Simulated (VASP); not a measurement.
Crystal: LiBiSe2.

```xyz
4
Lattice="2.0599 1.1893 6.6134 -2.0599 1.1893 6.6134 0.0000 -2.3786 6.6134" Properties=species:S:1:pos:R:3 pbc="T T T"
Li    2.0599    1.1893    6.6134
Bi    0.0000    0.0000    9.9201
Se    0.0000    0.0000    5.0460
Se    0.0000    0.0000   14.7942
```

Base run:

| Property | Result |
| --- | --- |
| Program | VASP 6.6.1 |
| Functional | r2SCAN |
| Potentials or basis | VASP PAW PBE potentials, release 64 (Li_sv, Bi_d, Se) |
| Cutoff | 520 eV |
| k mesh | 6 × 6 × 6 |
| Occupations | fermi-dirac, width 0.02 eV |
| Spin | no spin polarisation |

Its results: band gap on the k mesh 1.39 eV; largest force 0.030 eV/Å.

Problem. The run is repeated on the same cell with these changes: functional from r2SCAN to PBE; k mesh from 6 × 6 × 6 to 8 × 8 × 8. What comes out?

Solution. Band gap on the k mesh 1.05 eV; largest force 0.153 eV/Å.

Several settings changed at once.

Caveats: spin-orbit coupling is left out, which moves the levels of the heavy elements; the PAW data sets were made with another functional, which shifts forces and pressure a little (at least some runs).

A k mesh can miss the band edges.

Wall times with 4 atoms in the input: PBE single point, 5.9 min; r2SCAN single point, 14 min. They ran on one MPI rank of Intel Xeon Platinum 8488C (Sapphire Rapids). Launch command: `mpirun -np 1 vasp_std > vasp.out`. The times give a sense of scale, and aren't a controlled comparison. The hosts were shared, so the times are rough.
